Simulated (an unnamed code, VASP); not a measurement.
**Si2W: VASP beside the unnamed code**

Contents of INCAR:

```
PREC     = Accurate       # precision mode
ENCUT    = 520            # plane-wave cutoff, eV
EDIFF    = 1E-6           # SCF threshold, eV
ISMEAR   = -1             # smearing method
SIGMA    = 0.05           # smearing width, eV
LREAL    = F              # projectors in reciprocal space
LASPH    = T              # aspherical terms in the spheres
NELM     = 150            # most SCF steps
ALGO     = Normal         # electronic algorithm
ISIF     = 2              # what is computed and relaxed
LWAVE    = F              # write WAVECAR
LCHARG   = F              # write CHGCAR
LMAXMIX  = 4              # l up to which the mixer works
LDAU     = T              # DFT+U
LDAUTYPE = 2            
LDAUL    = 2 -1           # shell
LDAUU    = 2 0            # U, eV
LDAUJ    = 0 0          
LDAUPRINT= 1            
GGA      = PS             # functional
NBANDS   = 18             # bands
```

KPOINTS

```
Automatic mesh
0
Gamma
  12 12 12
```

POSCAR

```
Si2W
1.0
   -1.6069000000      1.6069000000      3.9149500000
    1.6069000000     -1.6069000000      3.9149500000
    1.6069000000      1.6069000000     -3.9149500000
W Si
1 2
Direct
    0.0000000000      0.0000000000      0.0000000000
    0.6653000000      0.6653000000      0.0000000000
    0.3347000000      0.3347000000      0.0000000000
```

Contents of input.yaml:

```yaml
crystal:
  lattice:
    - [-1.6069, 1.6069, 3.91495]
    - [1.6069, -1.6069, 3.91495]
    - [1.6069, 1.6069, -3.91495]
  atoms:
    - { symbol: W, position: [0.0, 0.0, 0.0] }
    - { symbol: Si, position: [0.6653, 0.6653, 0.0] }
    - { symbol: Si, position: [0.3347, 0.3347, 0.0] }
kpoints:
  mp_grid: { grid: [12, 12, 12] }
scf:
  occupations: { method: fermi_dirac, width: 0.05 }
hamiltonian:
  xc: pbesol
  pseudopotentials: { kind: all_electron, lapw: { basis_error: 0.002 } }
  hubbard:
    sites: [{ species: W, l: d, u_eff: 2 }]
    double_counting: fll
    projectors: ortho-atomic
output:
  forces: true
  stress: true
  eigenvalues: true
  dos: { projected: false, de: 0.2, e_range: [-14, 8] }
  hubbard: {}
```

Alike in both runs: functional PBEsol; k mesh 12 × 12 × 12; occupations fermi-dirac, width 0.05 eV; no spin polarisation; Hubbard terms W d U = 2.0 eV.

|  | VASP | unnamed code |
| --- | --- | --- |
| version | VASP 6.6.1 | unnamed code |
| potentials or method | VASP PAW PBE potentials, release 64 (W_sv, Si), cutoff 520 eV | all-electron LAPW, scalar-relativistic |
| task | single point | density of states |

VASP gave:

```
gap on the k mesh at the Fermi level (eV)                     : none
pressure (GPa)                                                : 0.1
traceless stress, the component that is largest in VASP (GPa) : 0.23
rms of the force components (eV/Å)                            : 0.007
```

Q: Which values does the unnamed code return?

A: gap on the k mesh at the Fermi level (eV): none; pressure (GPa): -2.4; traceless stress, the component that is largest in VASP (GPa): -0.14; rms of the force components (eV/Å): 0.040.

VASP's potentials were made for PBE, not for PBEsol. The programs project onto different local orbitals, so the same U acts differently, and such runs can settle in different states. Atom by atom the forces differ by 0.047 eV/Å (rms over components). A gap of «none» marks a metal or a gap that the smearing closes. The unnamed code ran all-electron here, and VASP with PAW potentials.

Neither program's run includes spin-orbit coupling. Noted on the unnamed code's run: U is the effective U less J, on atomic orbitals that reach past the spheres.

Time and hardware:

|  | VASP | unnamed code |
| --- | --- | --- |
| wall time | not given | 32 s |
| run on | 1 core | 2 threads |
| processor | Intel Xeon 6975P-C (Granite Rapids) | Arm Neoverse V2 |
| launch command | `mpirun -np 1 vasp_std > vasp.out` | `dft run input.yaml --threads 2 --pin off --max-ram 8192MiB --backend cpu --events-out ev --progress --plain --runs-dir out` |

Each time is that of a single run on a shared host, so it is rough. A time includes anything else that the run computed. The unnamed code was a development build. These times show the scale of the cost.
